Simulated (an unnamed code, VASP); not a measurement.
Given: the input of a run of the unnamed code on AlCu3.

input.yaml

```yaml
crystal:
  lattice:
    - [0.0, 2.907137446, 2.907137446]
    - [2.907137446, 0.0, 2.907137446]
    - [2.907137446, 2.907137446, 0.0]
  atoms:
    - { symbol: Cu, position: [0.75, 0.75, 0.75] }
    - { symbol: Cu, position: [0.25, 0.25, 0.25] }
    - { symbol: Cu, position: [0.5, 0.5, 0.5] }
    - { symbol: Al, position: [0.0, 0.0, 0.0] }
kpoints:
  mp_grid: { grid: [8, 8, 8] }
scf:
  occupations: { method: fermi_dirac, width: 0.05 }
hamiltonian:
  xc: pbesol
  pseudopotentials: { kind: all_electron, lapw: { basis_error: 0.001 } }
output:
  forces: true
  stress: true
  eigenvalues: true
```

Potentials or basis: all-electron LAPW, scalar-relativistic.

Command:

```sh
$ dft run input.yaml --threads 2 --pin off --max-ram 8192MiB --backend cpu --events-out ev --progress --plain --runs-dir out
```

Task: Set up the same calculation for VASP 6.6.1. Potentials there: VASP PAW PBE potentials, release 64 (Cu, Al).

Result: As run (the cutoff follows the program's own potentials):

Contents of INCAR:

```
SYSTEM = AlCu3
PREC = Accurate
ENCUT = 520
EDIFF = 1E-6
ISMEAR = -1
SIGMA = 0.05
LREAL = .FALSE.
LASPH = .TRUE.
NELM = 80
ALGO = Normal
ISIF = 2
LWAVE = .FALSE.
LCHARG = .FALSE.
GGA = PS
NBANDS = 26
```

The input KPOINTS:

```
Automatic mesh
0
G
  8 8 8
  0 0 0
```

Contents of POSCAR:

```
AlCu3
1.0
    0.0000000000      2.9071374460      2.9071374460
    2.9071374460      0.0000000000      2.9071374460
    2.9071374460      2.9071374460      0.0000000000
Cu Al
3 1
Direct
    0.7500000000      0.7500000000      0.7500000000
    0.2500000000      0.2500000000      0.2500000000
    0.5000000000      0.5000000000      0.5000000000
    0.0000000000      0.0000000000      0.0000000000
```

Potentials or basis: VASP PAW PBE potentials, release 64 (Cu, Al).

The run is started by

```sh
$ cat potpaw_PBE.64/Cu/POTCAR potpaw_PBE.64/Al/POTCAR > POTCAR
$ mpirun -np 1 vasp_std > vasp.out
```

Both were run:

|  | VASP | unnamed code | unnamed code less VASP |
| --- | --- | --- | --- |
| gap on the k mesh at the Fermi level (eV) | none | none | - |
| pressure (GPa) | -2.8 | -3.6 | -0.76 |

VASP's potentials were made for PBE, not for PBEsol. A gap of «none» marks a metal or a gap that the smearing closes. The unnamed code ran all-electron here, and VASP with PAW potentials.

Cost of the runs:

|  | unnamed code | VASP |
| --- | --- | --- |
| wall time | 13 s | not given |
| run on | 2 threads | 1 core |
| processor | Arm Neoverse V2 | AMD EPYC 7R43 (Zen 3) |
| launch command | `dft run input.yaml --threads 2 --pin off --max-ram 8192MiB --backend cpu --events-out ev --progress --plain --runs-dir out` | `mpirun -np 1 vasp_std > vasp.out` |

Each run was timed once on a host shared with other jobs, which can slow it. A run may also have computed things that aren't shown. The unnamed code was a development build.
